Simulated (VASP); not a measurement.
# ZnS (P6_3mc) in VASP: notebook

The runs below take ZnS through single point, with PBE.

Everything below comes from runs of VASP 6.6.1. Logs are shortened: lines on timing, memory, paths and dates and some standing lists are left out, and cuts for length are marked.

**1. The cell of the first run**

Symmetry: P6_3mc, No. 186, hexagonal system. The conventional cell has a = 3.538 Å, b = 3.538 Å, c = 5.801 Å, α = 90.00°, β = 90.00°, γ = 120.00°. Within 2.9 Å of Zn (site symmetry 3m) lie 4 S at 2.17 Å. Within 2.9 Å of S (site symmetry 3m) lie 4 Zn at 2.17 Å.

**2. Single point, PBE**

Input file INCAR:

```
PREC = Accurate ; ENCUT = 500
EDIFF = 1E-6 ; ISMEAR = 0
SIGMA = 0.05 ; LREAL = F
LASPH = T ; NELM = 120
ALGO = Normal ; ISIF = 2
LWAVE = F ; LCHARG = F
GGA = PE ; NBANDS = 26
GGA_COMPAT = F
```

Input file KPOINTS:

```
regular mesh
0
Gamma
  12 12 4
```

Input file POSCAR:

```
ZnS
1.0
    3.5378535486      0.0000000000      0.0000000000
   -1.7689267743      3.0638710479      0.0000000000
    0.0000000000      0.0000000000      5.8009066467
Zn S
2 2
Direct
    0.3333333333      0.6666666667      0.0052197901
    0.6666666667      0.3333333333      0.5052197901
    0.3333333333      0.6666666667      0.3797802099
    0.6666666667      0.3333333333      0.8797802099
```

Potentials or basis: VASP PAW PBE potentials, release 64 (Zn, S).

Run with:

```
cat potpaw_PBE.64/Zn/POTCAR potpaw_PBE.64/S/POTCAR > POTCAR
mpirun -np 1 vasp_std > vasp.out
```

OUTCAR:

```text
PREC = Accurate
   ENCUT = 500
   EDIFF = 1E-6
   ISMEAR = 0
   LREAL = F
   LASPH = T
   NELM = 120
   ISIF = 2
   GGA = PE

 ion  position               nearest neighbor table
   1  0.333  0.667  0.005-   4 2.17   4 2.17   4 2.17   3 2.17
   2  0.667  0.333  0.505-   3 2.17   3 2.17   3 2.17   4 2.17
   3  0.333  0.667  0.380-   2 2.17   2 2.17   2 2.17   1 2.17
   4  0.667  0.333  0.880-   1 2.17   1 2.17   1 2.17   2 2.17

  LATTYP: Found a hexagonal cell.
 ALAT       =     3.5378535486
 C/A-ratio  =     1.6396683941

  Lattice vectors:

 A1 = (   3.5378535486,   0.0000000000,   0.0000000000)
 A2 = (  -1.7689267743,   3.0638710479,   0.0000000000)
 A3 = (   0.0000000000,   0.0000000000,   5.8009066467)

Analysis of symmetry for initial positions (statically):
=====================================================================
 Subroutine PRICEL returns:
 Original cell was already a primitive cell.

 Routine SETGRP: Setting up the symmetry group for a
 hexagonal supercell.

 Subroutine GETGRP returns: Found 12 space group operations
 (whereof  6 operations were pure point group operations)
 out of a pool of 24 trial point group operations.

The static configuration has the point symmetry C_3v.
 The point group associated with its full space group is C_6v.

Analysis of symmetry for dynamics (positions and initial velocities):
=====================================================================
 Subroutine PRICEL returns:
 Original cell was already a primitive cell.

 Routine SETGRP: Setting up the symmetry group for a
 hexagonal supercell.

 Subroutine GETGRP returns: Found 12 space group operations
 (whereof  6 operations were pure point group operations)
 out of a pool of 24 trial point group operations.

The dynamic configuration has the point symmetry C_3v.
 The point group associated with its full space group is C_6v.

 Subroutine INISYM returns: Found 12 space group operations
 (whereof  6 operations are pure point group operations),
 and found     1 'primitive' translations

----------------------------------------------------------------------------------------

                                     Primitive cell

  volume of cell :      62.8791

  direct lattice vectors                    reciprocal lattice vectors
     3.537853549  0.000000000  0.000000000     0.282657263  0.163192247  0.000000000
    -1.768926774  3.063871048  0.000000000     0.000000000  0.326384493  0.000000000
     0.000000000  0.000000000  5.800906647     0.000000000  0.000000000  0.172386846

  length of vectors
     3.537853549  3.537853549  5.800906647     0.326384493  0.326384493  0.172386846

  position of ions in fractional coordinates (direct lattice)
     0.333333333  0.666666667  0.005219790
     0.666666667  0.333333333  0.505219790
     0.333333333  0.666666667  0.379780210
     0.666666667  0.333333333  0.879780210

  ion indices of the primitive-cell ions
   primitive index   ion index
                 1           1
                 2           2
                 3           3
                 4           4

----------------------------------------------------------------------------------------

 KPOINTS: regular mesh

Automatic generation of k-mesh.
 Grid dimensions read from file:
 generate k-points for:   12   12    4

 Generating k-lattice:

  Cartesian coordinates                     Fractional coordinates (reciprocal lattice)
     0.023554772  0.013599354  0.000000000     0.083333333  0.000000000  0.000000000
     0.000000000  0.027198708  0.000000000     0.000000000  0.083333333  0.000000000
     0.000000000  0.000000000  0.043096711     0.000000000  0.000000000  0.250000000

  Length of vectors
     0.027198708  0.027198708  0.043096711

  Shift w.r.t. Gamma in fractional coordinates (k-lattice)
     0.000000000  0.000000000  0.000000000

 Subroutine IBZKPT returns following result:
 ===========================================

 Found     57 irreducible k-points:

 Following reciprocal coordinates:
            Coordinates               Weight
  0.000000  0.000000  0.000000      1.000000
  0.083333  0.000000  0.000000      6.000000
  0.166667  0.000000  0.000000      6.000000
  0.250000  0.000000  0.000000      6.000000
  0.333333  0.000000  0.000000      6.000000
  0.416667 -0.000000  0.000000      6.000000
[... 16 lines left out ...]
  0.250000  0.000000  0.250000     12.000000
  0.333333  0.000000  0.250000     12.000000
 [... further k-points ...]
   k-points           NKPTS =     57   k-points in BZ     NKDIM =     57   number of bands    NBANDS=     26
   number of dos      NEDOS =    301   number of ions     NIONS =      4
   total plane-waves  NPLWV =  32928
   dimension x,y,z NGX =    28 NGY =   28 NGZ =   42
   dimension x,y,z NGXF=    56 NGYF=   56 NGZF=   84
   ions per type =               2   2
   NGX,Y,Z   is equivalent  to a cutoff of  13.16, 13.16, 12.04 a.u.
   NGXF,Y,Z  is equivalent  to a cutoff of  26.31, 26.31, 24.07 a.u.
 SYSTEM =  unknown system
   PREC   = accura    normal or accurate (medium, high low for compatibility)
   ISTART =      0    job   : 0-new  1-cont  2-samecut
   ICHARG =      2    charge: 1-file 2-atom 10-const
   ISPIN  =      1    spin polarized calculation?
   LNONCOLLINEAR =      F non collinear calculations
   LSORBIT =      F    spin-orbit coupling
   LASPH  =      T    aspherical Exc in radial PAW
   ENCUT  =  500.0 eV  36.75 Ry    6.06 a.u.   6.45  6.45 10.58*2*pi/ulx,y,z
   NELM   =    120;   NELMIN=  2; NELMDL= -5     # of ELM steps
   EDIFF  = 0.1E-05   stopping-criterion for ELM
   LREAL  =      F    real-space projection
   EDIFFG = 0.1E-04   stopping-criterion for IOM
   NSW    =      0    number of steps for IOM
   IBRION =     -1    ionic relax: 0-MD 1-quasi-New 2-CG
   NFREE  =      0    steps in history (QN), initial steepest desc. (CG)
   ISIF   =      2    stress and relaxation
   ISYM   =      2    0-nonsym 1-usesym 2-fastsym
   POTIM  = 0.5000    time-step for ionic-motion
   TEBEG  =    0.0;   TEEND  =   0.0 temperature during run
   PSTRESS=    0.0 pullay stress
   NELECT =      36.0000    total number of electrons
   NUPDOWN=      -1.0000    fix difference up-down
   EMIN   =  10.00;   EMAX   =-10.00  energy-range for DOS
   EFERMI =   0.00;   METHOD = LEGACY
   ISMEAR =     0;   SIGMA  =   0.05  broadening in eV -4-tet -1-fermi 0-gaus
   EFERMI_NEDOS =   21; number of points for ismear=-14 and -15
   IALGO  =     38    algorithm
   IMIX   =      4    mixing-type and parameters
     AMIX     =   0.40;   BMIX     =  1.00
     AMIX_MAG =   1.60;   BMIX_MAG =  1.00
  volume/ion in A,a.u.               =      15.72       106.08
  Fermi-wavevector in a.u.,A,eV,Ry     =   1.359378  2.568852 25.142325  1.847909
  Thomas-Fermi vector in A             =   2.486131
   LORBIT       =      0    0 simple, 1 ext, 2 COOP (PROOUT), +10 PAW based schemes
   GGA     = PE    functional components
   LHFCALC =     F    Hartree Fock is set to
   AEXX    =    0.0000 exact exchange contribution
   IVDW    =     0    specifies the selected vdW correction
   LEPSILON=     F    determine dielectric tensor
   LRPA    =     F    only Hartree local field effects (RPA)
 non-spin polarized calculation
 Gauss-broadening in eV      SIGMA  =   0.05
  energy-cutoff  :      500.00
  volume of cell :       62.88
 maximum number of plane-waves:      1621
 NGX is ok and might be reduce to    28

 number of electron      36.0000022 magnetization

 Free energy of the ion-electron system (eV)
  ---------------------------------------------------
  ext. energy  EPLUGINS =         0.00000000
  ---------------------------------------------------
  free energy    TOTEN  =       -12.32783963 eV

  energy without entropy =      -12.32783963  energy(sigma->0) =      -12.32783963

 E-fermi :   4.7931     XC(G=0): -10.7369

 val. band max:        4.5553194950   @ k =   0.0000   0.0000   0.0000
 cond. band min:       7.8300760095   @ k =   0.0000   0.0000   0.0000
 fundamental gap:      3.2747565145
 Fermi energy:         4.7931015876

 k-point     1 :       0.0000    0.0000    0.0000
  band No.  band energies     occupation
      1     -10.4838      2.00000
      2      -9.0719      2.00000
      3      -3.0000      2.00000
      4      -2.9779      2.00000
      5      -2.9779      2.00000
      6      -2.8591      2.00000
[... 18 lines left out ...]
     25      12.2433      0.00000
     26      14.5468      0.00000

 k-point     2 :       0.0833    0.0000    0.0000
  band No.  band energies     occupation
      1     -10.4164      2.00000
      2      -9.0320      2.00000
      3      -2.9999      2.00000
      4      -2.9773      2.00000
      5      -2.9632      2.00000
      6      -2.8580      2.00000
[... 18 lines left out ...]
     25      12.5256      0.00000
     26      13.8188      0.00000

 k-point     3 :       0.1667    0.0000    0.0000
  band No.  band energies     occupation
      1     -10.2218      2.00000
      2      -8.9231      2.00000
      3      -3.0370      2.00000
      4      -2.9450      2.00000
      5      -2.9253      2.00000
      6      -2.8451      2.00000
[... 18 lines left out ...]
     25      12.8177      0.00000
     26      13.2908      0.00000

 k-point     4 :       0.2500    0.0000    0.0000
  band No.  band energies     occupation
      1      -9.9246      2.00000
      2      -8.7785      2.00000
      3      -3.0862      2.00000
      4      -2.9211      2.00000
      5      -2.8810      2.00000
      6      -2.7889      2.00000
[... 18 lines left out ...]
     25      13.5362      0.00000
     26      13.9527      0.00000
[... 496 lines left out ...]
      1     -10.0613      2.00000
      2      -9.1503      2.00000
      3      -3.0761      2.00000
      4      -2.9873      2.00000
      5      -2.9099      2.00000
      6      -2.9009      2.00000
[... 18 lines left out ...]
     25      12.8147      0.00000
     26      13.5458      0.00000

 k-point    23 :       0.2500    0.0000    0.2500
  band No.  band energies     occupation
      1      -9.7772      2.00000
      2      -8.9697      2.00000
      3      -3.1246      2.00000
      4      -3.0050      2.00000
      5      -2.8583      2.00000
      6      -2.8222      2.00000
[... 18 lines left out ...]
     25      13.6714      0.00000
     26      13.8387      0.00000

 k-point    24 :       0.3333    0.0000    0.2500
  band No.  band energies     occupation
      1      -9.4458      2.00000
      2      -8.7933      2.00000
      3      -3.1574      2.00000
      4      -3.0192      2.00000
      5      -2.8155      2.00000
      6      -2.7122      2.00000
[... 18 lines left out ...]
     25      14.3700      0.00000
     26      14.9259      0.00000

 [... further k-points ...]

------------------------ aborting loop because EDIFF is reached ----------------------------------------

  FORCE on cell =-STRESS in cart. coord.  units (eV):
  Direction    XX          YY          ZZ          XY          YZ          ZX
  --------------------------------------------------------------------------------------
  -------------------------------------------------------------------------------------
  Total       11.8332802     11.8332802     12.0853443      0.0000000      0.0000000      0.0000000
  in kB      301.5154151    301.5154150    307.9380806      0.0000000      0.0000000      0.0000000
  external PRESSURE =     303.6563036 kB  Pullay stress =       0.0000000 kB

 VOLUME and BASIS-vectors are now :
 -----------------------------------------------------------------------------
  energy-cutoff  :      500.00
  volume of cell :       62.88
      direct lattice vectors                 reciprocal lattice vectors
     3.537853549  0.000000000  0.000000000     0.282657263  0.163192247  0.000000000
    -1.768926774  3.063871048  0.000000000     0.000000000  0.326384493  0.000000000
     0.000000000  0.000000000  5.800906647     0.000000000  0.000000000  0.172386846

 POSITION                                       TOTAL-FORCE (eV/Angst)
 -----------------------------------------------------------------------------------
     -0.00000      2.04258      0.03028        -0.000000      0.000000      0.079955
      1.76893      1.02129      2.93073         0.000000     -0.000000      0.079955
     -0.00000      2.04258      2.20307        -0.000000     -0.000000     -0.079955
      1.76893      1.02129      5.10352         0.000000     -0.000000     -0.079955
 -----------------------------------------------------------------------------------
    total drift:                               -0.000001     -0.000001      0.000463

  FREE ENERGIE OF THE ION-ELECTRON SYSTEM (eV)
  ---------------------------------------------------
  free  energy   TOTEN  =       -12.3278396299 eV

  energy  without entropy=      -12.3278396299  energy(sigma->0) =      -12.32783963
```

It took 1.8 min on 1 thread of Intel Xeon 8481C, shared host; peak memory 0.21 GiB.

What came out:

```
Free energy            : -12.3278 eV
Pressure               : 30.4 GPa
Largest force          : 0.080 eV/Å
Band gap on the k mesh : 3.27 eV
```

Forces in eV/Å, atoms in the order of the input:
```
Zn   0.000  0.000  0.080
Zn   0.000  0.000  0.080
S    0.000  0.000 -0.080
S    0.000  0.000 -0.080
```

Levels at points of the mesh, in eV from the valence-band top:
| k point | band 16 | band 17 | band 18 | band 19 | band 20 | band 21 |
| --- | --- | --- | --- | --- | --- | --- |
| (0.00, 0.00, 0.00) | -0.11 | 0.00 | 0.00 | 3.27 | 3.44 | 6.03 |
| (0.50, 0.00, 0.00) | -3.17 | -2.44 | -1.26 | 3.31 | 4.70 | 4.87 |
| (0.00, 0.00, 0.50) | -0.68 | -0.68 | -0.68 | 4.09 | 4.09 | 6.54 |
| (0.50, 0.00, 0.50) | -2.29 | -2.24 | -2.24 | 3.45 | 3.45 | 4.96 |

Caveat: the cell stands under pressure. A k mesh can miss the band edges.

**3. Single point, PBE**

This run uses another cell than the first one, of 18.45 Å³/atom.

Input file INCAR:

```
SYSTEM = ZnS
ALGO = Normal ; EDIFF = 1E-6
ENCUT = 500 ; GGA = PE
GGA_COMPAT = .FALSE. ; ISIF = 2
ISMEAR = 0 ; LASPH = .TRUE.
LCHARG = .FALSE. ; LREAL = .FALSE.
LWAVE = .FALSE. ; NBANDS = 26
NELM = 120 ; PREC = Accurate
SIGMA = 0.05
```

Input file KPOINTS:

```
k-points
0
G
  12 12 4
  0 0 0
```

POSCAR: that of step 2 with these lines changed.

```diff
@@ -4,3 +4,3 @@
    -1.7689267743      3.0638710479      0.0000000000
-    0.0000000000      0.0000000000      5.8009066467
+    0.0000000000      0.0000000000      6.8097599765
 Zn S
```

Potentials or basis: VASP PAW PBE potentials, release 64 (Zn, S).

Run with:

```
cat potpaw_PBE.64/Zn/POTCAR potpaw_PBE.64/S/POTCAR > POTCAR
mpirun -np 1 vasp_std > vasp.out
```

OUTCAR:

```text
SYSTEM = ZnS
   EDIFF = 1E-6
   ENCUT = 500
   GGA = PE
   ISIF = 2
   ISMEAR = 0
   LASPH = .TRUE.
   LREAL = .FALSE.
   NELM = 120
   PREC = Accurate

 ion  position               nearest neighbor table
   1  0.333  0.667  0.005-   4 2.21   4 2.21   4 2.21   3 2.55
   2  0.667  0.333  0.505-   3 2.21   3 2.21   3 2.21   4 2.55
   3  0.333  0.667  0.380-   2 2.21   2 2.21   2 2.21   1 2.55
   4  0.667  0.333  0.880-   1 2.21   1 2.21   1 2.21   2 2.55

  LATTYP: Found a hexagonal cell.
 ALAT       =     3.5378535486
 C/A-ratio  =     1.9248281148

  Lattice vectors:

 A1 = (   3.5378535486,   0.0000000000,   0.0000000000)
 A2 = (  -1.7689267743,   3.0638710479,   0.0000000000)
 A3 = (   0.0000000000,   0.0000000000,   6.8097599765)

Analysis of symmetry for initial positions (statically):
=====================================================================
 Subroutine PRICEL returns:
 Original cell was already a primitive cell.

 Routine SETGRP: Setting up the symmetry group for a
 hexagonal supercell.
[... 170 lines left out ...]
  free energy    TOTEN  =       -12.92055112 eV

  energy without entropy =      -12.92055112  energy(sigma->0) =      -12.92055112

 E-fermi :   3.3359     XC(G=0):  -9.9396

 val. band max:        3.0852234497   @ k =   0.0000   0.0000   0.0000
 cond. band min:       4.6183233406   @ k =   0.0000   0.0000   0.0000
 fundamental gap:      1.5330998909
 Fermi energy:         3.3358618730

 k-point     1 :       0.0000    0.0000    0.0000
  band No.  band energies     occupation
      1     -10.9442      2.00000
      2     -10.2715      2.00000
      3      -3.9616      2.00000
      4      -3.9616      2.00000
      5      -3.9112      2.00000
      6      -3.9112      2.00000
[... 685 lines left out ...]
     25      12.1515      0.00000
     26      13.1223      0.00000

 [... further k-points ...]

------------------------ aborting loop because EDIFF is reached ----------------------------------------

  FORCE on cell =-STRESS in cart. coord.  units (eV):
  Direction    XX          YY          ZZ          XY          YZ          ZX
  --------------------------------------------------------------------------------------
  -------------------------------------------------------------------------------------
  Total        8.6367604      8.6367604     -2.0922736      0.0000000      0.0000000      0.0000000
  in kB      187.4646190    187.4646190    -45.4137036      0.0000000      0.0000000      0.0000000
  external PRESSURE =     109.8385114 kB  Pullay stress =       0.0000000 kB

 VOLUME and BASIS-vectors are now :
 -----------------------------------------------------------------------------
  energy-cutoff  :      500.00
  volume of cell :       73.81
      direct lattice vectors                 reciprocal lattice vectors
     3.537853549  0.000000000  0.000000000     0.282657263  0.163192247  0.000000000
    -1.768926774  3.063871048  0.000000000     0.000000000  0.326384493  0.000000000
     0.000000000  0.000000000  6.809759976     0.000000000  0.000000000  0.146848054

 POSITION                                       TOTAL-FORCE (eV/Angst)
 -----------------------------------------------------------------------------------
     -0.00000      2.04258      0.03555        -0.000000      0.000000      0.952477
      1.76893      1.02129      3.44043         0.000000      0.000000      0.952477
     -0.00000      2.04258      2.58621         0.000000     -0.000000     -0.952477
      1.76893      1.02129      5.99109        -0.000000      0.000000     -0.952477
 -----------------------------------------------------------------------------------
    total drift:                               -0.000000     -0.000000      0.000890

  FREE ENERGIE OF THE ION-ELECTRON SYSTEM (eV)
  ---------------------------------------------------
  free  energy   TOTEN  =       -12.9205511207 eV

  energy  without entropy=      -12.9205511207  energy(sigma->0) =      -12.92055112
```

stdout:

```text
POSCAR found type information on POSCAR ZnS
 POSCAR found :  2 types and       4 ions
 scaLAPACK will be used
 LDA part: xc-table for (Slater+PW92), standard interpolation
 POSCAR, INCAR and KPOINTS ok, starting setup
 FFT: planning ... GRIDC
 FFT: planning ... GRID_SOFT
 FFT: planning ... GRID
 WAVECAR not read
 entering main loop
```

Wall time 1.9 min (1 thread of Intel Xeon 8481C, shared host); peak memory 0.23 GiB.

What came out:

| Quantity | Value |
| --- | --- |
| Free energy | -12.9206 eV |
| Pressure | 11.0 GPa |
| Largest force | 0.952 eV/Å |
| Band gap on the k mesh | 1.53 eV |

Forces in eV/Å, atoms in the order of the input:
```
Zn   0.000  0.000  0.952
Zn   0.000  0.000  0.952
S    0.000  0.000 -0.952
S    0.000  0.000 -0.952
```

Stress tensor (GPa, compression positive):
```
18.75  0.00  0.00
 0.00 18.75  0.00
 0.00  0.00 -4.54
```

Levels at points of the mesh, in eV from the valence-band top:
| k point | band 15 | band 16 | band 17 | band 18 | band 19 | band 20 | band 21 | band 22 |
| --- | --- | --- | --- | --- | --- | --- | --- | --- |
| (0.00, 0.00, 0.00) | -0.56 | -0.56 | 0.00 | 0.00 | 1.53 | 4.19 | 5.50 | 6.80 |
| (0.50, 0.00, 0.00) | -3.65 | -2.18 | -2.16 | -1.30 | 3.41 | 4.00 | 4.44 | 5.65 |
| (0.00, 0.00, 0.50) | -0.29 | -0.29 | -0.29 | -0.29 | 4.13 | 4.13 | 5.75 | 5.75 |
| (0.50, 0.00, 0.50) | -2.44 | -2.44 | -1.77 | -1.77 | 2.84 | 2.84 | 4.87 | 4.87 |

Caveat: the stress differs along the axes, from -5 to 19 GPa.
